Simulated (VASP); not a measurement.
# PtICl (P6/mmm) in VASP: a series of runs

The runs below take PtICl through single point, with PBE.

Program: VASP 6.6.1. These are calculated values, not measurements. Logs are shortened: lines on timing, memory, paths and dates and some standing lists are left out, and cuts for length are marked.

## 1. The cell of the first run

Symmetry: P6/mmm, No. 191, hexagonal system. The conventional cell has a = 5.488 Å, b = 5.488 Å, c = 11.533 Å, α = 90.00°, β = 90.00°, γ = 120.00°. Pt (site symmetry 6mm) has 1 Cl at 2.25 Å and 1 Pt at 2.30 Å within 3.0 Å. I (site symmetry -6m2) has 3 I at 3.17 Å and 6 Cl at 3.96 Å within 4.2 Å. Cl (site symmetry 6mm) has 1 Pt at 2.25 Å within 3.0 Å.

The cell was generated, and may not be a known phase.

## 2. Single point, PBE

INCAR reads:

```
SYSTEM = PtICl
PREC = Accurate
ENCUT = 500
EDIFF = 1E-6
ISMEAR = 0
SIGMA = 0.15
LREAL = .False.
LASPH = .True.
NELM = 120
ALGO = Normal
ISIF = 2
LWAVE = .False.
LCHARG = .False.
GGA = PE
NBANDS = 33
GGA_COMPAT = .False.
```

KPOINTS reads:

```
regular mesh
0
Gamma
  3 3 1
  0 0 0
```

POSCAR reads:

```
PtICl
1.0
    5.4881121639     -0.0000000034      0.0000000000
   -2.7440560790      4.7528445545      0.0000000000
    0.0000000000      0.0000000000     11.5331755269
Pt I Cl
2 2 2
Direct
    0.0000000000      0.0000000000      0.9005018828
    0.0000000000      0.0000000000      0.0994981172
    0.3333333333      0.6666666667      0.5000000000
    0.6666666667      0.3333333333      0.5000000000
    0.0000000000      0.0000000000      0.7055957914
    0.0000000000      0.0000000000      0.2944042086
```

Potentials or basis: VASP PAW PBE potentials, release 64 (Pt, I, Cl).

Run with:

```console
$ cat potpaw_PBE.64/Pt/POTCAR potpaw_PBE.64/I/POTCAR potpaw_PBE.64/Cl/POTCAR > POTCAR
$ mpirun -np 1 vasp_std > vasp.out
```

OUTCAR:

```text
SYSTEM = PtICl
   PREC = Accurate
   ENCUT = 500
   EDIFF = 1E-6
   ISMEAR = 0
   LREAL = .False.
   LASPH = .True.
   NELM = 120
   ISIF = 2
   GGA = PE

 ion  position               nearest neighbor table
   1  0.000  0.000  0.901-   5 2.25   2 2.30
   2  0.000  0.000  0.099-   6 2.25   1 2.30
   3  0.333  0.667  0.500-   4 3.17   4 3.17   4 3.17
   4  0.667  0.333  0.500-   3 3.17   3 3.17   3 3.17
   5  0.000  0.000  0.706-   1 2.25
   6  0.000  0.000  0.294-   2 2.25

  LATTYP: Found a hexagonal cell.
 ALAT       =     5.4881121639
 C/A-ratio  =     2.1014832027

  Lattice vectors:

 A1 = (   5.4881121639,  -0.0000000034,   0.0000000000)
 A2 = (  -2.7440560790,   4.7528445545,   0.0000000000)
 A3 = (   0.0000000000,   0.0000000000,  11.5331755269)

Analysis of symmetry for initial positions (statically):
=====================================================================
 Subroutine PRICEL returns:
 Original cell was already a primitive cell.

 Routine SETGRP: Setting up the symmetry group for a
 hexagonal supercell.

 Subroutine GETGRP returns: Found 24 space group operations
 (whereof 24 operations were pure point group operations)
 out of a pool of 24 trial point group operations.

The static configuration has the point symmetry D_6h.

Analysis of symmetry for dynamics (positions and initial velocities):
=====================================================================
 Subroutine PRICEL returns:
 Original cell was already a primitive cell.

 Routine SETGRP: Setting up the symmetry group for a
 hexagonal supercell.

 Subroutine GETGRP returns: Found 24 space group operations
 (whereof 24 operations were pure point group operations)
 out of a pool of 24 trial point group operations.

The dynamic configuration has the point symmetry D_6h.

 Subroutine INISYM returns: Found 24 space group operations
 (whereof 24 operations are pure point group operations),
 and found     1 'primitive' translations

----------------------------------------------------------------------------------------

                                     Primitive cell

  volume of cell :     300.8330

  direct lattice vectors                    reciprocal lattice vectors
     5.488112164 -0.000000003  0.000000000     0.182212019  0.105200158  0.000000000
    -2.744056079  4.752844555  0.000000000     0.000000000  0.210400317  0.000000000
     0.000000000  0.000000000 11.533175527     0.000000000  0.000000000  0.086706389

  length of vectors
     5.488112164  5.488112164 11.533175527     0.210400317  0.210400317  0.086706389

  position of ions in fractional coordinates (direct lattice)
     0.000000000  0.000000000  0.900501883
     0.000000000  0.000000000  0.099498117
     0.333333333  0.666666667  0.500000000
     0.666666667  0.333333333  0.500000000
     0.000000000  0.000000000  0.705595791
     0.000000000  0.000000000  0.294404209

  ion indices of the primitive-cell ions
   primitive index   ion index
                 1           1
                 2           2
                 3           3
                 4           4
                 5           5
                 6           6

----------------------------------------------------------------------------------------

 KPOINTS: regular mesh

Automatic generation of k-mesh.
 Grid dimensions read from file:
 generate k-points for:    3    3    1

 Generating k-lattice:

  Cartesian coordinates                     Fractional coordinates (reciprocal lattice)
     0.060737340  0.035066719  0.000000000     0.333333333  0.000000000  0.000000000
     0.000000000  0.070133439  0.000000000     0.000000000  0.333333333  0.000000000
     0.000000000  0.000000000  0.086706389     0.000000000  0.000000000  1.000000000

  Length of vectors
     0.070133439  0.070133439  0.086706389

  Shift w.r.t. Gamma in fractional coordinates (k-lattice)
     0.000000000  0.000000000  0.000000000

 Subroutine IBZKPT returns following result:
 ===========================================

 Found      3 irreducible k-points:

 Following reciprocal coordinates:
            Coordinates               Weight
  0.000000  0.000000  0.000000      1.000000
  0.333333  0.000000  0.000000      6.000000
  0.333333  0.333333  0.000000      2.000000
   k-points           NKPTS =      3   k-points in BZ     NKDIM =      3   number of bands    NBANDS=     33
   number of dos      NEDOS =    301   number of ions     NIONS =      6
   total plane-waves  NPLWV = 134400
   dimension x,y,z NGX =    40 NGY =   40 NGZ =   84
   dimension x,y,z NGXF=    80 NGYF=   80 NGZF=  168
   ions per type =               2   2   2
   NGX,Y,Z   is equivalent  to a cutoff of  12.12, 12.12, 12.11 a.u.
   NGXF,Y,Z  is equivalent  to a cutoff of  24.23, 24.23, 24.22 a.u.
 SYSTEM =  PtICl
   PREC   = accura    normal or accurate (medium, high low for compatibility)
   ISTART =      0    job   : 0-new  1-cont  2-samecut
   ICHARG =      2    charge: 1-file 2-atom 10-const
   ISPIN  =      1    spin polarized calculation?
   LNONCOLLINEAR =      F non collinear calculations
   LSORBIT =      F    spin-orbit coupling
   LASPH  =      T    aspherical Exc in radial PAW
   ENCUT  =  500.0 eV  36.75 Ry    6.06 a.u.  10.01 10.01 21.03*2*pi/ulx,y,z
   NELM   =    120;   NELMIN=  2; NELMDL= -5     # of ELM steps
   EDIFF  = 0.1E-05   stopping-criterion for ELM
   LREAL  =      F    real-space projection
   EDIFFG = 0.1E-04   stopping-criterion for IOM
   NSW    =      0    number of steps for IOM
   IBRION =     -1    ionic relax: 0-MD 1-quasi-New 2-CG
   NFREE  =      0    steps in history (QN), initial steepest desc. (CG)
   ISIF   =      2    stress and relaxation
   ISYM   =      2    0-nonsym 1-usesym 2-fastsym
   POTIM  = 0.5000    time-step for ionic-motion
   TEBEG  =    0.0;   TEEND  =   0.0 temperature during run
   PSTRESS=    0.0 pullay stress
   NELECT =      48.0000    total number of electrons
   NUPDOWN=      -1.0000    fix difference up-down
   EMIN   =  10.00;   EMAX   =-10.00  energy-range for DOS
   EFERMI =   0.00;   METHOD = LEGACY
   ISMEAR =     0;   SIGMA  =   0.15  broadening in eV -4-tet -1-fermi 0-gaus
   EFERMI_NEDOS =   21; number of points for ismear=-14 and -15
   IALGO  =     38    algorithm
   IMIX   =      4    mixing-type and parameters
     AMIX     =   0.40;   BMIX     =  1.00
     AMIX_MAG =   1.60;   BMIX_MAG =  1.00
  volume/ion in A,a.u.               =      50.14       338.35
  Fermi-wavevector in a.u.,A,eV,Ry     =   0.887933  1.677950 10.727168  0.788425
  Thomas-Fermi vector in A             =   2.009296
   LORBIT       =      0    0 simple, 1 ext, 2 COOP (PROOUT), +10 PAW based schemes
   GGA     = PE    functional components
   LHFCALC =     F    Hartree Fock is set to
   AEXX    =    0.0000 exact exchange contribution
   IVDW    =     0    specifies the selected vdW correction
   LEPSILON=     F    determine dielectric tensor
   LRPA    =     F    only Hartree local field effects (RPA)
 non-spin polarized calculation
 Gauss-broadening in eV      SIGMA  =   0.15
  energy-cutoff  :      500.00
  volume of cell :      300.83
 maximum number of plane-waves:      7680
   NGX = 21   NGY = 21   NGZ = 43

 number of electron      48.0000005 magnetization

 Free energy of the ion-electron system (eV)
  ---------------------------------------------------
  ext. energy  EPLUGINS =         0.00000000
  ---------------------------------------------------
  free energy    TOTEN  =       -13.85028384 eV

  energy without entropy =      -13.61589426  energy(sigma->0) =      -13.73308905

 E-fermi :  -0.9328     XC(G=0):  -6.4374

 val. band max:       -0.9685184007   @ k =   0.3333   0.0000   0.0000
 cond. band min:      -0.8802555291   @ k =   0.3333   0.0000   0.0000
 fundamental gap:      0.0882628716
 Fermi energy:        -0.9328339732

 k-point     1 :       0.0000    0.0000    0.0000
  band No.  band energies     occupation
      1     -15.7371      2.00000
      2     -15.6600      2.00000
      3     -14.0470      2.00000
      4     -11.8370      2.00000
      5      -6.8821      2.00000
      6      -5.2691      2.00000
[... 25 lines left out ...]
     32       5.7130      0.00000
     33       6.2917      0.00000

 k-point     2 :       0.3333    0.0000    0.0000
  band No.  band energies     occupation
      1     -15.7233      2.00000
      2     -15.6562      2.00000
      3     -13.6957      2.00000
      4     -12.4551      2.00000
      5      -6.9066      2.00000
      6      -5.2174      2.00000
[... 25 lines left out ...]
     32       6.1601      0.00000
     33       6.1743      0.00000

 k-point     3 :       0.3333    0.3333    0.0000
  band No.  band energies     occupation
      1     -15.7173      2.00000
      2     -15.6542      2.00000
      3     -13.1355      2.00000
      4     -13.1355      2.00000
      5      -6.9463      2.00000
      6      -5.1926      2.00000
[... 25 lines left out ...]
     32       6.0586      0.00000
     33       6.0586      0.00000

------------------------ aborting loop because EDIFF is reached ----------------------------------------

  FORCE on cell =-STRESS in cart. coord.  units (eV):
  Direction    XX          YY          ZZ          XY          YZ          ZX
  --------------------------------------------------------------------------------------
  -------------------------------------------------------------------------------------
  Total        0.0414053      0.0414053     -0.3739500      0.0000000      0.0000000     -0.0000000
  in kB        0.2205163      0.2205163     -1.9915838      0.0000000      0.0000000     -0.0000000
  external PRESSURE =      -0.5168504 kB  Pullay stress =       0.0000000 kB

 VOLUME and BASIS-vectors are now :
 -----------------------------------------------------------------------------
  energy-cutoff  :      500.00
  volume of cell :      300.83
      direct lattice vectors                 reciprocal lattice vectors
     5.488112164 -0.000000003  0.000000000     0.182212019  0.105200158  0.000000000
    -2.744056079  4.752844555  0.000000000     0.000000000  0.210400317  0.000000000
     0.000000000  0.000000000 11.533175527     0.000000000  0.000000000  0.086706389

 POSITION                                       TOTAL-FORCE (eV/Angst)
 -----------------------------------------------------------------------------------
      0.00000      0.00000     10.38565         0.000000      0.000000      0.086580
      0.00000      0.00000      1.14753        -0.000000     -0.000000     -0.086580
      0.00000      3.16856      5.76659        -0.000000      0.000000      0.000000
      2.74406      1.58428      5.76659         0.000000      0.000000      0.000000
      0.00000      0.00000      8.13776         0.000000     -0.000000      0.011096
      0.00000      0.00000      3.39542        -0.000000     -0.000000     -0.011096
 -----------------------------------------------------------------------------------
    total drift:                                0.000000     -0.000000      0.000000

  FREE ENERGIE OF THE ION-ELECTRON SYSTEM (eV)
  ---------------------------------------------------
  free  energy   TOTEN  =       -13.8502838419 eV

  energy  without entropy=      -13.6158942563  energy(sigma->0) =      -13.73308905
```

Wall time 40 s (1 thread of Intel Xeon (Emerald Rapids), shared host); peak memory 0.36 GiB.

What came out:

```
Free energy            : -13.8503 eV
Pressure               : -0.1 GPa
Largest force          : 0.087 eV/Å
Band gap on the k mesh : zero (bands 24 and 25 overlap by 0.05 eV)
```

Forces on the atoms (eV/Å):
```
Pt   0.000  0.000  0.087
Pt   0.000  0.000 -0.087
I    0.000  0.000  0.000
I    0.000  0.000  0.000
Cl   0.000  0.000  0.011
Cl   0.000  0.000 -0.011
```

Levels at points of the mesh, in eV from the Fermi level:
| k point | band 21 | band 22 | band 23 | band 24 | band 25 | band 26 | band 27 | band 28 |
| --- | --- | --- | --- | --- | --- | --- | --- | --- |
| (0.00, 0.00, 0.00) | -0.54 | -0.31 | -0.23 | -0.08 | -0.08 | 0.06 | 0.06 | 5.53 |

Caveat: the k points lie up to 0.54 Å⁻¹ apart; spin-orbit coupling is left out, which moves the levels of the heavy elements.

## 3. Single point, PBE

This run uses another cell than the first one, of 23.26 Å³/atom.

INCAR reads:

```
SYSTEM = PtICl
  PREC = Accurate
  ENCUT = 500
  EDIFF = 1E-6
  ISMEAR = 0
  SIGMA = 0.15
  LREAL = .FALSE.
  LASPH = .TRUE.
  NELM = 120
  ALGO = Normal
  ISIF = 2
  LWAVE = .FALSE.
  LCHARG = .FALSE.
  GGA = PE
  NBANDS = 33
  GGA_COMPAT = .FALSE.
```

KPOINTS reads:

```
regular mesh
0
G
  3 3 2
  0 0 0
```

POSCAR reads:

```
PtICl
1.0
    5.5211697158      0.0000000000      0.0000000000
   -2.7605848579      4.7814732325      0.0000000000
    0.0000000000      0.0000000000      5.2855976981
Pt I Cl
2 2 2
Direct
    0.3333333333      0.6666666667      0.5000000000
    0.6666666667      0.3333333333      0.5000000000
    0.3333333333      0.6666666667      0.0000000000
    0.6666666667      0.3333333333      0.0000000000
    0.0000000000      0.0000000000      0.2584186969
    0.0000000000      0.0000000000      0.7415813031
```

Potentials or basis: VASP PAW PBE potentials, release 64 (Pt, I, Cl).

Run with:

```console
$ cat potpaw_PBE.64/Pt/POTCAR potpaw_PBE.64/I/POTCAR potpaw_PBE.64/Cl/POTCAR > POTCAR
$ mpirun -np 1 vasp_std > vasp.out
```

Wall time 25 s (1 thread of Intel Xeon 8481C, shared host); peak memory 0.25 GiB.

It converged, with:

```
Free energy            : -15.6551 eV
Pressure               : 0.0 GPa
Largest force          : 0.006 eV/Å
Band gap on the k mesh : zero (bands 24 and 25 overlap by 0.93 eV)
```

Forces in eV/Å, atoms in the order of the input:
```
Pt   0.000  0.000  0.000
Pt   0.000  0.000  0.000
I    0.000  0.000  0.000
I    0.000  0.000  0.000
Cl   0.000  0.000  0.006
Cl   0.000  0.000 -0.006
```

Stress tensor (GPa, compression positive):
```
 0.17  0.00  0.00
 0.00  0.17  0.00
 0.00  0.00 -0.24
```

Levels at points of the mesh, in eV from the Fermi level:
```tsv
k point	band 20	band 21	band 22	band 23	band 24	band 25	band 26	band 27
(0.00, 0.00, 0.00)	-0.97	-0.88	-0.88	-0.83	-0.83	0.13	0.13	1.11
(0.00, 0.00, 0.50)	-1.06	-1.06	-0.51	-0.51	0.84	0.84	1.37	3.37
```

Caveat: the k points lie up to 0.59 Å⁻¹ apart, too coarse for converged energies and pressures of a metal; spin-orbit coupling is left out, which moves the levels of the heavy elements.

The gap in the log of VASP goes by the Fermi energy; the results here count the filled bands.